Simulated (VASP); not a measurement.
Runs of VASP 6.6.1 on AcP. The structure is that of space group P-6m2 (No. 187), or close to it. The cells are those of the table. 

```csv
task,cell,k mesh,gap on the mesh (eV),pressure (GPa)
relaxation of shape and atoms at fixed volume,"relaxed from a = 4.280, b = 4.280, c = 3.917 Å, angles 90.0, 90.0, 120.0°, 2 atoms",6 × 6 × 4,0.21,-0.1
single point,"a = 4.269, b = 4.269, c = 4.166 Å, angles 90.0, 90.0, 120.0°, 2 atoms",6 × 6 × 4,(b),-3.7
relaxation of shape and atoms at fixed volume,"relaxed from a = 4.269, b = 4.269, c = 4.166 Å, angles 90.0, 90.0, 120.0°, 2 atoms",6 × 6 × 4,0.24,-3.1
single point,"a = 4.364, b = 4.364, c = 3.986 Å, angles 90.0, 90.0, 120.0°, 2 atoms",6 × 6 × 4,0.24,-3.1
single point,"a = 4.215, b = 4.215, c = 3.871 Å, angles 90.0, 90.0, 120.0°, 2 atoms",10 × 10 × 10,0.13,(a)
single point,"a = 4.190, b = 4.190, c = 3.856 Å, angles 90.0, 90.0, 120.0°, 2 atoms",10 × 10 × 10,0.07,(c)
single point,"a = 4.282, b = 4.282, c = 3.914 Å, angles 90.0, 90.0, 120.0°, 2 atoms",10 × 10 × 10,0.12,-0.1
single point,"a = 4.276, b = 4.276, c = 3.908 Å, angles 90.0, 90.0, 120.0°, 2 atoms",10 × 10 × 10,0.13,0.1
single point,"a = 4.332, b = 4.332, c = 3.964 Å, angles 90.0, 90.0, 120.0°, 2 atoms",6 × 6 × 4,0.25,-2.1
single point,"a = 4.280, b = 4.280, c = 3.917 Å, angles 90.0, 90.0, 120.0°, 2 atoms",6 × 6 × 4,0.20,0.0
relaxation of shape and atoms at fixed volume,"relaxed from a = 4.334, b = 4.334, c = 3.959 Å, angles 90.0, 90.0, 120.0°, 2 atoms",6 × 6 × 4,0.25,-2.1
single point,"a = 4.247, b = 4.247, c = 3.892 Å, angles 90.0, 90.0, 120.0°, 2 atoms",10 × 10 × 10,0.14,1.2
```

Alike in all rows: level PBE; potentials or basis VASP PAW PBE potentials, release 64 (Ac, P); no spin polarisation; cutoff (eV) 500; smearing gaussian 0.05 eV.

**Question.** Fill in the values left out.

**Answer.** (a) 2.6; (b) 0.15; (c) 3.7.

Caveats: spin-orbit coupling is left out, which moves the levels of the heavy elements; the stress differs along the axes, from -9 to -1 GPa (at least some runs); the cell stands under tension (at least some runs); the cell stands under pressure (at least some runs).

A k mesh can miss the band edges, and the runs leave out spin-orbit coupling on Ac.

Wall time of the runs with 2 atoms in the input: PBE cell relaxation (3 runs), 57 to 94 s each; PBE single point (9 runs), 42 s to 2 min each. They ran on one MPI rank of Intel Xeon 8259CL. Launch command: `mpirun -np 1 vasp_std > vasp.out`. Each time covers all that its run computed. The hosts were shared with other jobs, which can slow a run.
